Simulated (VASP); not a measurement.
# Hf3Si4O16 (a cell with a defect) in VASP: notebook

Hf3Si4O16 (a cell with a defect) is run at these levels: PBE; tasks: single point.

All numbers are computed with VASP 6.6.1; they aren't measurements. Logs are shortened: lines on timing, memory, paths and dates and some standing lists are left out, and cuts for length are marked.

## (1) The cell of the first run

The cell holds a defect, 23 atoms: a = 6.647 Å, b = 6.647 Å, c = 6.015 Å, α = 90.00°, β = 90.00°, γ = 90.00°.

## (2) Single point, PBE

The input, INCAR:

```
SYSTEM = Hf3Si4O16
PREC = Accurate
ENCUT = 520
EDIFF = 1E-6
ISMEAR = -1
SIGMA = 0.01
LREAL = .False.
LASPH = .True.
NELM = 120
ALGO = Normal
ISIF = 2
LWAVE = .False.
LCHARG = .True.
GGA = PE
LELF = .True.
LVHAR = .True.
NELECT = 146.0
NBANDS = 88
GGA_COMPAT = .False.
```

The input, KPOINTS:

```
regular mesh
0
Gamma
  1 1 1
  0 0 0
```

The input, POSCAR:

```
Hf3Si4O16
1.0
    6.6465279200      0.0000000000      0.0000000000
    0.0000000000      6.6465279200      0.0000000000
    0.0000000000      0.0000000000      6.0147349600
Hf Si O
3 4 16
Direct
    0.0005100148     -0.0001227727      0.0002136400
    0.0005288840      0.4998745462      0.2672370230
    0.5005096062     -0.0001277902      0.7331920763
    0.0005304748      0.4998758183      0.7409711959
    0.5005087175     -0.0001293667      0.2594565498
    0.0005114324     -0.0001268921      0.5002137618
    0.5005276216      0.4998725490      0.0002142981
    0.0005309745      0.8156398461      0.3264539629
    0.5005408907      0.2889131692      0.8598810547
    0.1829742403      0.4998501693      0.5670458808
    0.6973873635     -0.0001421643      0.0911866959
    0.3036452645     -0.0001185658      0.0911639346
    0.8180875727      0.4998922005      0.5670440400
    0.0005010748      0.1841054431      0.3264538904
    0.5005149295      0.7108286756      0.8598757780
    0.2895702762      0.4998616957      0.1405508521
    0.8162786644     -0.0001364390      0.6739737274
    0.0005387996      0.6967450834      0.9092530785
    0.5005226068      0.1823139540      0.4333844899
    0.0005147980      0.3030042487      0.9092531120
    0.5004889047      0.8174270459      0.4333815916
    0.1847440023     -0.0001148632      0.6739725420
    0.7114836589      0.4998859890      0.1405502172
```

Potentials or basis: VASP PAW PBE potentials, release 64 (Hf_pv, Si, O).

Run with:

```sh
$ cat potpaw_PBE.64/Hf_pv/POTCAR potpaw_PBE.64/Si/POTCAR potpaw_PBE.64/O/POTCAR > POTCAR
$ mpirun -np 1 vasp_gam > vasp.out
```

OUTCAR:

```text
SYSTEM = Hf3Si4O16
   PREC = Accurate
   ENCUT = 520
   EDIFF = 1E-6
   ISMEAR = -1
   LREAL = .False.
   LASPH = .True.
   NELM = 120
   ISIF = 2
   GGA = PE
   NELECT = 146.0

 ion  position               nearest neighbor table
   1  0.001  1.000  0.000-  11 2.09  20 2.09  18 2.09  12 2.09  14 2.31  17 2.31  22 2.31   8 2.31
                             6 3.01   6 3.01   2 3.69   3 3.69   3 3.69   2 3.69
   2  0.001  0.500  0.267-  16 2.07  23 2.07   8 2.13  14 2.13  13 2.17  10 2.17  20 2.52  18 2.52
                             4 2.85   4 3.17   1 3.69   1 3.69
   3  0.501  1.000  0.733-   9 2.07  15 2.07  22 2.13  17 2.13  19 2.17  21 2.17  12 2.52  11 2.52
                             5 2.85   5 3.17   1 3.69   1 3.69
   4  0.001  0.500  0.741-  10 1.60  13 1.60  18 1.65  20 1.65   2 2.85   2 3.17
   5  0.501  1.000  0.259-  21 1.60  19 1.60  11 1.65  12 1.65   3 2.85   3 3.17
   6  0.001  1.000  0.500-  22 1.61  14 1.61  17 1.61   8 1.61   1 3.01   1 3.01
   7  0.501  0.500  0.000-  23 1.64  15 1.64  16 1.64   9 1.64
   8  0.001  0.816  0.326-   6 1.61   2 2.13   1 2.31
   9  0.501  0.289  0.860-   7 1.64   3 2.07
  10  0.183  0.500  0.567-   4 1.60   2 2.17
  11  0.697  1.000  0.091-   5 1.65   1 2.09   3 2.52
  12  0.304  1.000  0.091-   5 1.65   1 2.09   3 2.52
  13  0.818  0.500  0.567-   4 1.60   2 2.17
  14  0.001  0.184  0.326-   6 1.61   2 2.13   1 2.31
  15  0.501  0.711  0.860-   7 1.64   3 2.07
  16  0.290  0.500  0.141-   7 1.64   2 2.07
  17  0.816  1.000  0.674-   6 1.61   3 2.13   1 2.31
  18  0.001  0.697  0.909-   4 1.65   1 2.09   2 2.52
  19  0.501  0.182  0.433-   5 1.60   3 2.17
  20  0.001  0.303  0.909-   4 1.65   1 2.09   2 2.52
  21  0.500  0.817  0.433-   5 1.60   3 2.17
  22  0.185  1.000  0.674-   6 1.61   3 2.13   1 2.31
  23  0.711  0.500  0.141-   7 1.64   2 2.07

  LATTYP: Found a simple tetragonal cell.
 ALAT       =     6.6465279200
 C/A-ratio  =     0.9049439094

  Lattice vectors:

 A1 = (   6.6465279200,   0.0000000000,   0.0000000000)
 A2 = (   0.0000000000,   6.6465279200,   0.0000000000)
 A3 = (   0.0000000000,   0.0000000000,   6.0147349600)

Analysis of symmetry for initial positions (statically):
=====================================================================
 Subroutine PRICEL returns:
 Original cell was already a primitive cell.

 Routine SETGRP: Setting up the symmetry group for a
 simple tetragonal supercell.

 Subroutine GETGRP returns: Found  1 space group operations
 (whereof  1 operations were pure point group operations)
 out of a pool of 16 trial point group operations.

The static configuration has the point symmetry C_1 .

Analysis of symmetry for dynamics (positions and initial velocities):
[... 139 lines left out ...]
   PSTRESS=    0.0 pullay stress
   NELECT =     146.0000    total number of electrons
   NUPDOWN=      -1.0000    fix difference up-down
   EMIN   =  10.00;   EMAX   =-10.00  energy-range for DOS
   EFERMI =   0.00;   METHOD = LEGACY
   ISMEAR =    -1;   SIGMA  =   0.01  broadening in eV -4-tet -1-fermi 0-gaus
   EFERMI_NEDOS =   21; number of points for ismear=-14 and -15
   IALGO  =     38    algorithm
   IMIX   =      4    mixing-type and parameters
     AMIX     =   0.40;   BMIX     =  1.00
     AMIX_MAG =   1.60;   BMIX_MAG =  1.00
  volume/ion in A,a.u.               =      11.55        77.96
  Fermi-wavevector in a.u.,A,eV,Ry     =   1.340881  2.533899 24.462774  1.797963
  Thomas-Fermi vector in A             =   2.469159
   LORBIT       =      0    0 simple, 1 ext, 2 COOP (PROOUT), +10 PAW based schemes
   GGA     = PE    functional components
   LHFCALC =     F    Hartree Fock is set to
   AEXX    =    0.0000 exact exchange contribution
   IVDW    =     0    specifies the selected vdW correction
   LEPSILON=     F    determine dielectric tensor
   LRPA    =     F    only Hartree local field effects (RPA)
 non-spin polarized calculation
  energy-cutoff  :      520.00
  volume of cell :      265.71
 maximum number of plane-waves:      3592
 NGX is ok and might be reduce to    50
   NGX = 25   NGY = 25   NGZ = 23

 number of electron     145.9999965 magnetization

 Free energy of the ion-electron system (eV)
  ---------------------------------------------------
  ext. energy  EPLUGINS =         0.00000000
  ---------------------------------------------------
  free energy    TOTEN  =      -177.54707581 eV

  energy without entropy =     -177.54707581  energy(sigma->0) =     -177.54707581

 E-fermi :   3.0966     XC(G=0): -10.6486

 val. band max:        2.8236810604   @ k =   0.0000   0.0000   0.0000
 cond. band min:       7.4354946718   @ k =   0.0000   0.0000   0.0000
 fundamental gap:      4.6118136114
 Fermi energy:         3.0966386814

 k-point     1 :       0.0000    0.0000    0.0000
  band No.  band energies     occupation
      1     -28.1060      2.00000
      2     -28.0635      2.00000
      3     -28.0635      2.00000
      4     -27.5065      2.00000
      5     -27.5064      2.00000
      6     -27.3169      2.00000
[... 77 lines left out ...]
     84       8.8801      0.00000
     85       9.5985      0.00000
 [bands above 85 left out]

------------------------ aborting loop because EDIFF is reached ----------------------------------------

  FORCE on cell =-STRESS in cart. coord.  units (eV):
  Direction    XX          YY          ZZ          XY          YZ          ZX
  --------------------------------------------------------------------------------------
  -------------------------------------------------------------------------------------
  Total       34.6085205     34.6081368     40.4197463      0.0002209     -0.0005150      0.0005099
  in kB      208.6831843    208.6808702    243.7238352      0.0013320     -0.0031056      0.0030749
  external PRESSURE =     220.3626299 kB  Pullay stress =       0.0000000 kB

 VOLUME and BASIS-vectors are now :
 -----------------------------------------------------------------------------
  energy-cutoff  :      520.00
  volume of cell :      265.71
      direct lattice vectors                 reciprocal lattice vectors
     6.646527920  0.000000000  0.000000000     0.150454495  0.000000000  0.000000000
     0.000000000  6.646527920  0.000000000     0.000000000  0.150454495  0.000000000
     0.000000000  0.000000000  6.014734960     0.000000000  0.000000000  0.166258365

 POSITION                                       TOTAL-FORCE (eV/Angst)
 -----------------------------------------------------------------------------------
      0.00339      6.64571      0.00128        -0.000001     -0.000261      0.000063
      0.00352      3.32243      1.60736        -0.000111     -0.000091      0.070020
      3.32665      6.64568      4.40996         0.000085     -0.000067     -0.070165
      0.00353      3.32244      4.45675        -0.000192     -0.000232      0.086932
      3.32665      6.64567      1.56056         0.000142      0.000101     -0.086750
      0.00340      6.64568      3.00865         0.000087     -0.000033     -0.000079
[... 15 lines left out ...]
      1.22791      6.64576      4.05377         0.133616      0.000026      0.115011
      4.72890      3.32251      0.84537         0.185557     -0.000117      0.068831
 -----------------------------------------------------------------------------------
    total drift:                                0.000625     -0.000274     -0.000247

  FREE ENERGIE OF THE ION-ELECTRON SYSTEM (eV)
  ---------------------------------------------------
  free  energy   TOTEN  =      -177.5470758071 eV

  energy  without entropy=     -177.5470758071  energy(sigma->0) =     -177.54707581
```

OSZICAR:

```text
N       E                     dE             d eps       ncg     rms          rms(c)
DAV:   1     0.143727658683E+04    0.14373E+04   -0.94319E+04   176   0.170E+03
DAV:   2    -0.100254696244E+03   -0.15375E+04   -0.14916E+04   232   0.440E+02
DAV:   3    -0.212484625785E+03   -0.11223E+03   -0.11158E+03   200   0.115E+02
DAV:   4    -0.214801112817E+03   -0.23165E+01   -0.23031E+01   200   0.184E+01
DAV:   5    -0.214850182139E+03   -0.49069E-01   -0.48997E-01   200   0.256E+00    0.948E+01
DAV:   6    -0.177514645406E+03    0.37336E+02   -0.17722E+02   200   0.434E+01    0.796E+01
DAV:   7    -0.177616864209E+03   -0.10222E+00   -0.84574E+00   216   0.105E+01    0.552E+01
DAV:   8    -0.177674713783E+03   -0.57850E-01   -0.19033E+00   200   0.539E+00    0.144E+01
DAV:   9    -0.177544513337E+03    0.13020E+00   -0.73578E-01   184   0.306E+00    0.204E+00
DAV:  10    -0.177546597666E+03   -0.20843E-02   -0.36358E-02   200   0.735E-01    0.543E-01
DAV:  11    -0.177546672041E+03   -0.74375E-04   -0.51611E-03   192   0.325E-01    0.298E-01
DAV:  12    -0.177547022991E+03   -0.35095E-03   -0.81730E-04   192   0.114E-01    0.797E-02
DAV:  13    -0.177547061903E+03   -0.38913E-04   -0.32681E-04   200   0.812E-02    0.418E-02
DAV:  14    -0.177547070584E+03   -0.86809E-05   -0.42456E-05   200   0.291E-02    0.171E-02
DAV:  15    -0.177547075384E+03   -0.47999E-05   -0.28891E-05   192   0.207E-02    0.814E-03
DAV:  16    -0.177547075807E+03   -0.42277E-06   -0.25385E-06   160   0.793E-03
   1 F= -.17754708E+03 E0= -.17754708E+03  d E =-.158418E-11
```

stdout:

```text
POSCAR found type information on POSCAR HfSiO
 POSCAR found :  3 types and      23 ions
 scaLAPACK will be used
 -----------------------------------------------------------------------------
|                                                                             |
|                                                                             |
|     You have a (more or less) 'large supercell' and for larger cells it     |
|     might be more efficient to use real-space projection operators.         |
|     Therefore, try LREAL= Auto in the INCAR file.                           |
|     Mind: For very accurate calculation, you might also keep the            |
|     reciprocal projection scheme (i.e. LREAL=.FALSE.).                      |
|                                                                             |
 -----------------------------------------------------------------------------

 LDA part: xc-table for (Slater+PW92), standard interpolation
 POSCAR, INCAR and KPOINTS ok, starting setup
 FFT: planning ... GRIDC
 FFT: planning ... GRID_SOFT
 FFT: planning ... GRID
 WAVECAR not read
 entering main loop
 the old and the new charge density differ
 old charge density:   142.00000 new  146.00000
    0.948E+01
```

Run time: 84 s. Hardware: 1 thread of Intel Xeon 8259CL, shared host; peak memory 0.29 GiB.

Results:

- Free energy: -177.5471 eV
- Largest force: 0.198 eV/Å

Forces in eV/Å, atoms in the order of the input:
```
Hf   0.000  0.000  0.000
Hf   0.000  0.000  0.070
Hf   0.000  0.000 -0.070
Si   0.000  0.000  0.087
Si   0.000  0.000 -0.087
Si   0.000  0.000  0.000
Si   0.000  0.000  0.000
O    0.000 -0.134 -0.115
O    0.000 -0.185 -0.069
O    0.011  0.000 -0.146
O    0.129  0.000 -0.081
O   -0.129  0.000 -0.081
O   -0.011  0.000 -0.146
O    0.000  0.134 -0.115
O    0.000  0.185 -0.069
O   -0.185  0.000  0.069
O   -0.134  0.000  0.115
O    0.000  0.129  0.081
O    0.000  0.011  0.146
O    0.000 -0.129  0.081
O    0.000 -0.011  0.146
O    0.134  0.000  0.115
O    0.186  0.000  0.069
```

Caveat: the k points lie up to 1.04 Å⁻¹ apart, too coarse for converged energies, forces and pressures; the cell carries a net charge on a neutralising background, which shifts energy and pressure; the cell is charged against a uniform background, so pressure and absolute levels hang on convention; spin-orbit coupling is left out, which moves the levels of the heavy elements.

## (3) Single point, PBE

The input, INCAR:

```
SYSTEM = Hf3Si4O16
PREC = Accurate
ENCUT = 520
EDIFF = 1E-6
ISMEAR = -1
SIGMA = 0.01
LREAL = .FALSE.
LASPH = .TRUE.
NELM = 120
ALGO = Normal
ISIF = 2
LWAVE = .FALSE.
LCHARG = .FALSE.
GGA = PE
NBANDS = 88
NELECT = 146.0
GGA_COMPAT = .FALSE.
```

The input, KPOINTS:

```
regular mesh
0
G
  1 1 1
  0 0 0
```

The input, POSCAR:

```
Hf3Si4O16
1.0
    6.6465279200      0.0000000000      0.0000000000
    0.0000000000      6.6465279200      0.0000000000
    0.0000000000      0.0000000000      6.0147349600
Hf Si O
3 4 16
Direct
    0.0001680514     -0.0000351814      0.0180984653
   -0.4998333059      0.4999436971      0.4843091854
    0.5001798713     -0.0000538069      0.7512370171
    0.0001692644      0.4999657842      0.7512215903
    0.5001587351     -0.0000609058      0.2512294222
    0.0001815175     -0.0000129764      0.4919438940
    0.5001958240      0.4999470179      0.0104999315
    0.0001934303      0.8175465693      0.3180586819
    0.5002463524      0.3031179974      0.8421356235
    0.2111206331      0.4999044347      0.6108849118
    0.6844049902     -0.0000769543      0.0774987530
    0.3159231000     -0.0000436453      0.0774834089
    0.7892310186      0.5000425137      0.6108587631
    0.0001654289      0.1824750643      0.3181000817
    0.5001154477      0.6967925977      0.8421521528
    0.3177436643      0.4998770682      0.1843884016
    0.8033415898     -0.0000686009      0.6603122620
    0.0002455114      0.7108945824      0.8915889710
    0.5001749263      0.1841768360      0.4249700245
    0.0000921945      0.2890247036      0.8915898941
    0.5001424694      0.8156966303      0.4249648985
    0.1970141679     -0.0000286068      0.6603284739
    0.6826705883      0.4999996411      0.1843628828
```

Potentials or basis: VASP PAW PBE potentials, release 64 (Hf_pv, Si, O).

Run with:

```sh
$ cat potpaw_PBE.64/Hf_pv/POTCAR potpaw_PBE.64/Si/POTCAR potpaw_PBE.64/O/POTCAR > POTCAR
$ mpirun -np 1 vasp_gam > vasp.out
```

Wall time 83 s (1 thread of Intel Xeon 8259CL, shared host); peak memory 0.29 GiB.

Results (log left out):

| Property | Result |
| --- | --- |
| Free energy | -177.5467 eV |
| Largest force | 0.198 eV/Å |

Forces in eV/Å, atoms in the order of the input:
```
Hf   0.000  0.001  0.082
Hf   0.001  0.000 -0.079
Hf   0.000  0.000  0.000
Si   0.000 -0.001  0.000
Si   0.000  0.000  0.000
Si   0.000  0.003  0.088
Si   0.002  0.001 -0.087
O    0.001 -0.013 -0.150
O   -0.001 -0.133 -0.081
O    0.185  0.000 -0.067
O    0.135  0.000 -0.119
O   -0.134  0.001 -0.118
O   -0.184 -0.001 -0.066
O    0.000  0.007 -0.150
O    0.001  0.132 -0.080
O   -0.011  0.000  0.149
O   -0.132  0.000  0.080
O   -0.002  0.186  0.067
O    0.001  0.135  0.119
O    0.002 -0.184  0.065
O    0.000 -0.134  0.119
O    0.130  0.001  0.080
O    0.008  0.000  0.149
```

Levels at points of the mesh, in eV from the Fermi level:
```
           k point  band 70  band 71  band 72  band 73  band 74  band 75  band 76  band 77
(0.00, 0.00, 0.00)    -0.53    -0.33    -0.27    -0.27     4.34     4.72     4.75     4.75
```

Caveat: the k points lie up to 1.04 Å⁻¹ apart, too coarse for converged energies, forces and pressures; the cell carries a net charge on a neutralising background, which shifts energy and pressure; the cell is charged against a uniform background, so pressure and absolute levels hang on convention; spin-orbit coupling is left out, which moves the levels of the heavy elements.

## (4) Single point, PBE

The input, INCAR:

```
PREC = Accurate
ENCUT = 520
EDIFF = 1E-6
ISMEAR = -1
SIGMA = 0.01
LREAL = False
LASPH = True
NELM = 120
ALGO = Normal
ISIF = 2
LWAVE = False
LCHARG = False
GGA = PE
NELECT = 146.0
NBANDS = 88
GGA_COMPAT = False
```

The input, KPOINTS:

```
Automatic mesh
0
Gamma
  1 1 1
```

The input, POSCAR:

```
Hf3Si4O16
1.0
    6.6465279200      0.0000000000      0.0000000000
    0.0000000000      6.6465279200      0.0000000000
    0.0000000000      0.0000000000      6.0147349600
Hf Si O
3 4 16
Direct
    0.0005100407     -0.0001227709      0.0002136420
    0.0005288475      0.4998745270      0.2672370455
    0.5005095954     -0.0001277359      0.7331920740
    0.0005305025      0.4998758811      0.7409711367
    0.5005086927     -0.0001293909      0.2594564865
    0.0005113948     -0.0001268331      0.5002137285
    0.5005276499      0.4998725711      0.0002143070
    0.0005309539      0.8156398446      0.3264539523
    0.5005408899      0.2889131022      0.8598811144
    0.1829741806      0.4998501533      0.5670459335
    0.6973874263     -0.0001421795      0.0911867279
    0.3036453054     -0.0001185581      0.0911639505
    0.8180875888      0.4998921301      0.5670441046
    0.0005010135      0.1841054479      0.3264539523
    0.5005148613      0.7108287300      0.8598757941
    0.2895702874      0.4998617383      0.1405508315
    0.8162786744     -0.0001364622      0.6739736708
    0.0005387775      0.6967451361      0.9092530322
    0.5005226849      0.1823139863      0.4333845161
    0.0005148553      0.3030042188      0.9092530322
    0.5004888327      0.8174270936      0.4333815234
    0.1847439768     -0.0001147968      0.6739725070
    0.7114836584      0.4998859615      0.1405501665
```

Run with:

```sh
$ cat potpaw_PBE.64/Hf_pv/POTCAR potpaw_PBE.64/Si/POTCAR potpaw_PBE.64/O/POTCAR > POTCAR
$ mpirun -np 1 vasp_gam > vasp.out
```

It took 80 s on 1 thread of Intel Xeon 8259CL, shared host; peak memory 0.29 GiB.

It converged, with:

| Item | Value |
| --- | --- |
| Free energy | -177.5471 eV |
| Largest force | 0.198 eV/Å |

Forces in eV/Å, atoms in the order of the input:
```
Hf   0.000  0.000  0.000
Hf   0.000  0.000  0.070
Hf   0.000  0.000 -0.070
Si   0.000  0.000  0.087
Si   0.000  0.000 -0.087
Si   0.000  0.000  0.000
Si   0.000  0.000  0.000
O    0.000 -0.134 -0.115
O    0.000 -0.185 -0.069
O    0.011  0.000 -0.146
O    0.129  0.000 -0.081
O   -0.129  0.000 -0.081
O   -0.011  0.000 -0.146
O    0.000  0.134 -0.115
O    0.000  0.185 -0.069
O   -0.185  0.000  0.069
O   -0.134  0.000  0.115
O    0.000  0.129  0.081
O    0.000  0.011  0.146
O    0.000 -0.129  0.081
O    0.000 -0.011  0.146
O    0.134  0.000  0.115
O    0.186  0.000  0.069
```

Levels at points of the mesh, in eV from the Fermi level:
| k point | band 70 | band 71 | band 72 | band 73 | band 74 | band 75 | band 76 | band 77 |
| --- | --- | --- | --- | --- | --- | --- | --- | --- |
| (0.00, 0.00, 0.00) | -0.54 | -0.33 | -0.27 | -0.27 | 4.34 | 4.72 | 4.75 | 4.75 |

Caveat: the k points lie up to 1.04 Å⁻¹ apart, too coarse for converged energies, forces and pressures; the cell carries a net charge on a neutralising background, which shifts energy and pressure; the cell is charged against a uniform background, so pressure and absolute levels hang on convention; spin-orbit coupling is left out, which moves the levels of the heavy elements.
